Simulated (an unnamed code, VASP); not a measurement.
## One calculation of Pd, two programs

The input INCAR:

```
SYSTEM = Pd
  PREC = Accurate
  ENCUT = 500
  EDIFF = 1E-6
  ISMEAR = -1
  SIGMA = 0.05
  LREAL = .FALSE.
  LASPH = .TRUE.
  NELM = 200
  ALGO = Normal
  ISIF = 2
  LWAVE = .FALSE.
  LCHARG = .TRUE.
  ISPIN = 2
  MAGMOM = 0.5 0.5 0.5
  LORBIT = 11
  LMAXMIX = 4
  GGA = B5
  ALDAX = 1.0
  AGGAX = 1.0
  AGGAC = 1.0
  ALDAC = 0.0
  LELF = .TRUE.
  LVHAR = .TRUE.
  NBANDS = 26
  GGA_COMPAT = .FALSE.
```

File KPOINTS:

```
Automatic mesh
0
G
  9 9 13
  0 0 0
```

File POSCAR:

```
Pd
1.0
    4.6080167422      0.0000000000      0.0000000000
   -2.3040083711      3.9906595598      0.0000000000
    0.0000000000      0.0000000000      2.7245426904
Pd
3
Direct
    0.0000000000      1.0000000000      1.0000000000
    0.3333333333      0.6666666667      0.5000000000
    0.6666666667      0.3333333333      0.5000000000
```

Input for the unnamed code:

```yaml
crystal:
  lattice:
    - [4.6080167422, 0.0, 0.0]
    - [-2.3040083711, 3.9906595598, 0.0]
    - [0.0, 0.0, 2.7245426904]
  atoms:
    - { symbol: Pd, position: [0.0, 1.0, 1.0], spin: 0.5 }
    - { symbol: Pd, position: [0.3333333333, 0.6666666667, 0.5], spin: 0.5 }
    - { symbol: Pd, position: [0.6666666667, 0.3333333333, 0.5], spin: 0.5 }
hamiltonian:
  xc: blyp
  pseudopotentials:
    kind: paw
    paw:
      Pd: "pseudopotentials/Pd.paw"
basis:
  ecutwfc: 420
  fft_grid_basis: typed
kpoints:
  mp_grid: { grid: [9, 9, 13], shift: [0, 0, 0] }
magnetization:
  spin_polarized: true
scf:
  occupations: { method: fermi_dirac, width: 0.05 }
  lower_state_search: "off"
output:
  stress: true
  write_density: true
  write_potential: true
  elf: true
  volumetric_format: npy
```

Alike in both runs: task single point; functional BLYP; k mesh 9 × 9 × 13; occupations fermi-dirac, width 0.05 eV; collinear spin.

|  | VASP | unnamed code |
| --- | --- | --- |
| version | VASP 6.6.1 | unnamed code |
| potentials or method | VASP PAW PBE potentials, release 64 (Pd) | plane waves (420 eV) with PAW, scalar-relativistic |
| plane-wave cutoff (eV) | 500 | 420 |
| valence electrons in the cell | 30 | 54 |

```tsv
	VASP	unnamed code	unnamed code less VASP
pressure (GPa)	0.4	0.2	-0.28
traceless stress, the component that is largest in VASP (GPa)	0.29	0.22	-0.064
net moment per atom (μB)	0.09	0.09	-0.001
size of the moment on the site where the two differ most (μB)	0.09	0.09	+0.001
```

VASP's potentials were made for PBE, not for BLYP. Site moments also hang on the region over which each program counts them. VASP's potentials hold 30 valence electrons a cell and the unnamed code's 54, so a difference there can come from the potentials and not from the codes.
